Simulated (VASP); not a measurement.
# VZn7Se8 (F-43m) in VASP: single point with PBEsol+U

Aim: the single point of VZn7Se8 with PBEsol+U.

All numbers are computed with VASP 6.6.1; they aren't measurements. Logs are shortened: lines on timing, memory, paths and dates and some standing lists are left out, and cuts for length are marked.

## Step 1: The cell of the first run

It takes space group F-43m (No. 216, cubic). The conventional cell has a = 11.335 Å, b = 11.335 Å, c = 11.335 Å, α = 90.00°, β = 90.00°, γ = 90.00°. Within 3.3 Å of V (site symmetry -43m) lie 4 Se at 2.49 Å. Zn (site symmetry 2mm) has 4 Se at 2.45 Å within 3.2 Å. Zn (site symmetry -43m) has 4 Se at 2.45 Å within 3.2 Å. Se (site symmetry 3m) has 3 Zn at 2.45 Å and 1 V at 2.49 Å within 3.2 Å. Se (site symmetry 3m) has 4 Zn at 2.45 Å within 3.2 Å.

## Step 2: Single point, PBEsol+U

The input, INCAR:

```
SYSTEM = VZn7Se8
PREC = Accurate
ENCUT = 520
EDIFF = 1E-7
ISMEAR = 0
SIGMA = 0.05
LREAL = Auto
LASPH = .True.
NELM = 150
ALGO = Normal
ISIF = 2
LWAVE = .False.
LCHARG = .False.
LMAXMIX = 4
LDAU = .True.
LDAUTYPE = 2
LDAUL = 2 -1 -1
LDAUU = 3 0 0
LDAUJ = 0 0 0
LDAUPRINT = 1
GGA = PS
NBANDS = 86
```

The input, KPOINTS:

```
Automatic mesh
0
Gamma
  3 3 3
  0 0 0
```

The input, POSCAR:

```
VZn7Se8
1.0
    0.0000000000      5.6676000000      5.6676000000
    5.6676000000      0.0000000000      5.6676000000
    5.6676000000      5.6676000000      0.0000000000
V Zn Se
1 7 8
Direct
    0.0000000000      1.0000000000      0.0000000000
    0.9992715414      0.9992715414      0.5007284586
    0.9992715414      0.5007284586      0.9992715414
    0.9992715414      0.5007284586      0.5007284586
    0.5007284586      0.9992715414      0.9992715414
    0.5007284586      0.9992715414      0.5007284586
    0.5007284586      0.5007284586      0.9992715414
    0.5000000000      0.5000000000      0.5000000000
    0.1269952428      0.1269952428      0.1269952428
    0.1269952428      0.1269952428      0.6190142715
    0.1269952428      0.6190142715      0.1269952428
    0.1253580918      0.6248806361      0.6248806361
    0.6190142715      0.1269952428      0.1269952428
    0.6248806361      0.1253580918      0.6248806361
    0.6248806361      0.6248806361      0.1253580918
    0.6248806361      0.6248806361      0.6248806361
```

Potentials or basis: VASP PAW PBE potentials, release 64 (V_sv, Zn, Se).

The run is started by

```console
> cat potpaw_PBE.64/V_sv/POTCAR potpaw_PBE.64/Zn/POTCAR potpaw_PBE.64/Se/POTCAR > POTCAR
> mpirun -np 1 vasp_std > vasp.out
```

OUTCAR:

```text
SYSTEM = VZn7Se8
   PREC = Accurate
   ENCUT = 520
   EDIFF = 1E-7
   ISMEAR = 0
   LREAL = Auto
   LASPH = .True.
   NELM = 150
   ISIF = 2
   GGA = PS

 ion  position               nearest neighbor table
   1  0.000  0.000  0.000-   9 2.49  10 2.49  11 2.49  13 2.49
   2  0.999  0.999  0.501-  10 2.45   9 2.45  12 2.45  14 2.45
   3  0.999  0.501  0.999-  11 2.45   9 2.45  12 2.45  15 2.45
   4  0.999  0.501  0.501-  10 2.45  11 2.45  16 2.45  12 2.45
   5  0.501  0.999  0.999-  13 2.45   9 2.45  14 2.45  15 2.45
   6  0.501  0.999  0.501-  10 2.45  13 2.45  16 2.45  14 2.45
[... 8 lines left out ...]
  15  0.625  0.625  0.125-   3 2.45   5 2.45   7 2.45   8 2.45
  16  0.625  0.625  0.625-   4 2.45   6 2.45   7 2.45   8 2.45

  LATTYP: Found a face centered cubic cell.
 ALAT       =    11.3352000000

  Lattice vectors:

 A1 = (   0.0000000000,   5.6676000000,   5.6676000000)
 A2 = (   5.6676000000,   0.0000000000,   5.6676000000)
 A3 = (   5.6676000000,   5.6676000000,   0.0000000000)

Analysis of symmetry for initial positions (statically):
=====================================================================
 Subroutine PRICEL returns:
 Original cell was already a primitive cell.

 Routine SETGRP: Setting up the symmetry group for a
 face centered cubic supercell.

 Subroutine GETGRP returns: Found 24 space group operations
 (whereof 24 operations were pure point group operations)
 out of a pool of 48 trial point group operations.

The static configuration has the point symmetry T_d .

Analysis of symmetry for dynamics (positions and initial velocities):
=====================================================================
 Subroutine PRICEL returns:
 Original cell was already a primitive cell.

 Routine SETGRP: Setting up the symmetry group for a
 face centered cubic supercell.

 Subroutine GETGRP returns: Found 24 space group operations
 (whereof 24 operations were pure point group operations)
 out of a pool of 48 trial point group operations.

The dynamic configuration has the point symmetry T_d .

 Subroutine INISYM returns: Found 24 space group operations
 (whereof 24 operations are pure point group operations),
 and found     1 'primitive' translations

----------------------------------------------------------------------------------------

                                     Primitive cell

  volume of cell :     364.1058

  direct lattice vectors                    reciprocal lattice vectors
     0.000000000  5.667600000  5.667600000    -0.088220764  0.088220764  0.088220764
     5.667600000  0.000000000  5.667600000     0.088220764 -0.088220764  0.088220764
     5.667600000  5.667600000  0.000000000     0.088220764  0.088220764 -0.088220764

  length of vectors
     8.015196786  8.015196786  8.015196786     0.152802845  0.152802845  0.152802845

  position of ions in fractional coordinates (direct lattice)
     0.000000000  0.000000000  0.000000000
     0.999271541  0.999271541  0.500728459
     0.999271541  0.500728459  0.999271541
     0.999271541  0.500728459  0.500728459
     0.500728459  0.999271541  0.999271541
     0.500728459  0.999271541  0.500728459
[... 8 lines left out ...]
     0.624880636  0.624880636  0.125358092
     0.624880636  0.624880636  0.624880636

  ion indices of the primitive-cell ions
   primitive index   ion index
                 1           1
                 2           2
                 3           3
                 4           4
                 5           5
                 6           6
[... 8 lines left out ...]
                15          15
                16          16

----------------------------------------------------------------------------------------

[... 43 lines left out ...]
   LNONCOLLINEAR =      F non collinear calculations
   LSORBIT =      F    spin-orbit coupling
   LASPH  =      T    aspherical Exc in radial PAW
   ENCUT  =  520.0 eV  38.22 Ry    6.18 a.u.  14.90 14.90 14.90*2*pi/ulx,y,z
   NELM   =    150;   NELMIN=  2; NELMDL= -5     # of ELM steps
   EDIFF  = 0.1E-06   stopping-criterion for ELM
   LREAL  =      T    real-space projection
   EDIFFG = 0.1E-05   stopping-criterion for IOM
   NSW    =      0    number of steps for IOM
   IBRION =     -1    ionic relax: 0-MD 1-quasi-New 2-CG
   NFREE  =      0    steps in history (QN), initial steepest desc. (CG)
   ISIF   =      2    stress and relaxation
   ISYM   =      2    0-nonsym 1-usesym 2-fastsym
   POTIM  = 0.5000    time-step for ionic-motion
   TEBEG  =    0.0;   TEEND  =   0.0 temperature during run
   PSTRESS=    0.0 pullay stress
   NELECT =     145.0000    total number of electrons
   NUPDOWN=      -1.0000    fix difference up-down
   EMIN   =  10.00;   EMAX   =-10.00  energy-range for DOS
   EFERMI =   0.00;   METHOD = LEGACY
   ISMEAR =     0;   SIGMA  =   0.05  broadening in eV -4-tet -1-fermi 0-gaus
   EFERMI_NEDOS =   21; number of points for ismear=-14 and -15
   IALGO  =     38    algorithm
   IMIX   =      4    mixing-type and parameters
     AMIX     =   0.40;   BMIX     =  1.00
     AMIX_MAG =   1.60;   BMIX_MAG =  1.00
  volume/ion in A,a.u.               =      22.76       153.57
  Fermi-wavevector in a.u.,A,eV,Ry     =   1.204449  2.276078 19.737927  1.450697
  Thomas-Fermi vector in A             =   2.340173
   LORBIT       =      0    0 simple, 1 ext, 2 COOP (PROOUT), +10 PAW based schemes
 LDA+U is selected, type is set to LDAUTYPE =  2
   angular momentum for each species LDAUL =     2   -1   -1
   U (eV)           for each species LDAUU =   3.0  0.0  0.0
   J (eV)           for each species LDAUJ =   0.0  0.0  0.0
   GGA     = PS    functional components
   LHFCALC =     F    Hartree Fock is set to
   AEXX    =    0.0000 exact exchange contribution
   IVDW    =     0    specifies the selected vdW correction
   LEPSILON=     F    determine dielectric tensor
   LRPA    =     F    only Hartree local field effects (RPA)
 non-spin polarized calculation
 Gauss-broadening in eV      SIGMA  =   0.05
  energy-cutoff  :      520.00
  volume of cell :      364.11
 maximum number of plane-waves:      9841
   NGX = 29   NGY = 29   NGZ = 29

atom =   1  type =  1  l = 2

 onsite density matrix

spin component  1

  0.1166  0.0000  0.0000 -0.0000 -0.0000
  0.0000  0.1166 -0.0000 -0.0000 -0.0000
  0.0000 -0.0000  0.5873 -0.0000  0.0000
 -0.0000 -0.0000 -0.0000  0.1166 -0.0000
 -0.0000 -0.0000  0.0000 -0.0000  0.5873

spin component  2

  0.1166  0.0000  0.0000 -0.0000 -0.0000
  0.0000  0.1166 -0.0000 -0.0000 -0.0000
  0.0000 -0.0000  0.5873 -0.0000  0.0000
 -0.0000 -0.0000 -0.0000  0.1166 -0.0000
 -0.0000 -0.0000  0.0000 -0.0000  0.5873

 occupancies and eigenvectors

  o =  0.1166  v =  0.0000  0.7885  0.0000 -0.6150 -0.0000  0.0000  0.0000  0.0000  0.0000  0.0000      0.0000  0.0000  0.0000  0.0000  0.0000  0.0000  0.0000  0.0000  0.0000  0.0000
  o =  0.1166  v =  0.0000  0.0000  0.0000  0.0000  0.0000  0.0000  0.7885  0.0000 -0.6150 -0.0000      0.0000  0.0000  0.0000  0.0000  0.0000  0.0000  0.0000  0.0000  0.0000  0.0000
  o =  0.1166  v =  1.0000  0.0000  0.0000  0.0000  0.0000  0.0000  0.0000  0.0000  0.0000  0.0000      0.0000  0.0000  0.0000  0.0000  0.0000  0.0000  0.0000  0.0000  0.0000  0.0000
  o =  0.1166  v =  0.0000  0.0000  0.0000  0.0000  0.0000  1.0000  0.0000  0.0000  0.0000  0.0000      0.0000  0.0000  0.0000  0.0000  0.0000  0.0000  0.0000  0.0000  0.0000  0.0000
  o =  0.1166  v =  0.0000  0.6150  0.0000  0.7885 -0.0000  0.0000  0.0000  0.0000  0.0000  0.0000      0.0000  0.0000  0.0000  0.0000  0.0000  0.0000  0.0000  0.0000  0.0000  0.0000
  o =  0.1166  v =  0.0000  0.0000  0.0000  0.0000  0.0000  0.0000  0.6150  0.0000  0.7885 -0.0000      0.0000  0.0000  0.0000  0.0000  0.0000  0.0000  0.0000  0.0000  0.0000  0.0000
  o =  0.5873  v =  0.0000  0.0000  0.0000  0.0000  0.0000  0.0000  0.0000 -0.9980 -0.0000  0.0636      0.0000  0.0000  0.0000  0.0000  0.0000  0.0000  0.0000  0.0000  0.0000  0.0000
  o =  0.5873  v =  0.0000  0.0000 -0.9980 -0.0000  0.0636  0.0000  0.0000  0.0000  0.0000  0.0000      0.0000  0.0000  0.0000  0.0000  0.0000  0.0000  0.0000  0.0000  0.0000  0.0000
  o =  0.5873  v =  0.0000  0.0000  0.0636  0.0000  0.9980  0.0000  0.0000  0.0000  0.0000  0.0000      0.0000  0.0000  0.0000  0.0000  0.0000  0.0000  0.0000  0.0000  0.0000  0.0000
  o =  0.5873  v =  0.0000  0.0000  0.0000  0.0000  0.0000  0.0000  0.0000  0.0636  0.0000  0.9980      0.0000  0.0000  0.0000  0.0000  0.0000  0.0000  0.0000  0.0000  0.0000  0.0000

 number of electron     145.0000069 magnetization

 Free energy of the ion-electron system (eV)
  ---------------------------------------------------
  ext. energy  EPLUGINS =         0.00000000
  ---------------------------------------------------
  free energy    TOTEN  =       -57.19418496 eV

  energy without entropy =      -57.18249266  energy(sigma->0) =      -57.18833881

 E-fermi :   3.0859     XC(G=0):  -9.5639

 val. band max:        3.0412980015   @ k =   0.0000   0.0000   0.0000
 cond. band min:       3.1048044398   @ k =  -0.3333   0.3333   0.0000
 fundamental gap:      0.0635064383
 Fermi energy:         3.0858708782

 k-point     1 :       0.0000    0.0000    0.0000
  band No.  band energies     occupation
      1     -61.2500      2.00000
      2     -35.2363      2.00000
      3     -35.2363      2.00000
      4     -35.2363      2.00000
      5     -11.4970      2.00000
      6     -10.7153      2.00000
[... 337 lines left out ...]
     83       6.5685      0.00000
     84       6.6672      0.00000
 [bands above 84 left out]

------------------------ aborting loop because EDIFF is reached ----------------------------------------

  FORCE on cell =-STRESS in cart. coord.  units (eV):
  Direction    XX          YY          ZZ          XY          YZ          ZX
  --------------------------------------------------------------------------------------
  -------------------------------------------------------------------------------------
  Total       -0.7058241     -0.7058241     -0.7058241      0.0000000      0.0000000     -0.0000000
  in kB       -3.1058429     -3.1058429     -3.1058429      0.0000000      0.0000000     -0.0000000
  external PRESSURE =      -3.1058429 kB  Pullay stress =       0.0000000 kB

 VOLUME and BASIS-vectors are now :
 -----------------------------------------------------------------------------
  energy-cutoff  :      520.00
  volume of cell :      364.11
      direct lattice vectors                 reciprocal lattice vectors
     0.000000000  5.667600000  5.667600000    -0.088220764  0.088220764  0.088220764
     5.667600000  0.000000000  5.667600000     0.088220764 -0.088220764  0.088220764
     5.667600000  5.667600000  0.000000000     0.088220764  0.088220764 -0.088220764

 POSITION                                       TOTAL-FORCE (eV/Angst)
 -----------------------------------------------------------------------------------
      0.00000      0.00000      0.00000         0.000000      0.000000      0.000000
      8.50140      8.50140     11.32694         0.000000      0.000000     -0.024925
      8.50140     11.32694      8.50140         0.000000     -0.024925      0.000000
      5.67586      8.50140      8.50140         0.024925      0.000000      0.000000
     11.32694      8.50140      8.50140        -0.024925      0.000000      0.000000
      8.50140      5.67586      8.50140         0.000000      0.024925      0.000000
[... 8 lines left out ...]
      4.25205      4.25205      7.08315         0.001079      0.001079     -0.001079
      7.08315      7.08315      7.08315        -0.001079     -0.001079     -0.001079
 -----------------------------------------------------------------------------------
    total drift:                                0.000001      0.000001      0.000001

  FREE ENERGIE OF THE ION-ELECTRON SYSTEM (eV)
  ---------------------------------------------------
  free  energy   TOTEN  =       -57.1941849577 eV

  energy  without entropy=      -57.1824926616  energy(sigma->0) =      -57.18833881
```

It took 11 min on 1 thread of Intel Xeon (Emerald Rapids), shared host; peak memory 0.52 GiB.

What came out:

```
Free energy            : -57.1942 eV
Pressure               : -0.3 GPa
Largest force          : 0.380 eV/Å
Band gap on the k mesh : zero (an odd number of electrons rules out a gap without spin polarisation)
```

Forces in eV/Å, atoms in the order of the input:
```
V    0.000  0.000  0.000
Zn   0.000  0.000 -0.025
Zn   0.000 -0.025  0.000
Zn   0.025  0.000  0.000
Zn  -0.025  0.000  0.000
Zn   0.000  0.025  0.000
Zn   0.000  0.000  0.025
Zn   0.000  0.000  0.000
Se  -0.220 -0.220 -0.220
Se   0.220  0.220 -0.220
Se   0.220 -0.220  0.220
Se  -0.001  0.001  0.001
Se  -0.220  0.220  0.220
Se   0.001 -0.001  0.001
Se   0.001  0.001 -0.001
Se  -0.001 -0.001 -0.001
```

Eigenvalues of the final occupation matrices:
```tsv
site	spin	trace	eigenvalues
site 1 d	1	1.52	0.12 0.12 0.12 0.59 0.59
site 1 d	2	1.52	0.12 0.12 0.12 0.59 0.59
```

Caveat: the PAW data sets were made with another functional, which shifts forces and pressure a little; an odd number of electrons without spin polarisation forces a metal; a magnetic or distorted state may lie lower; the run has no spin polarisation; U without spin polarisation on a metal has little footing.

The gap in the log of VASP goes by the Fermi energy; the results here count the filled bands.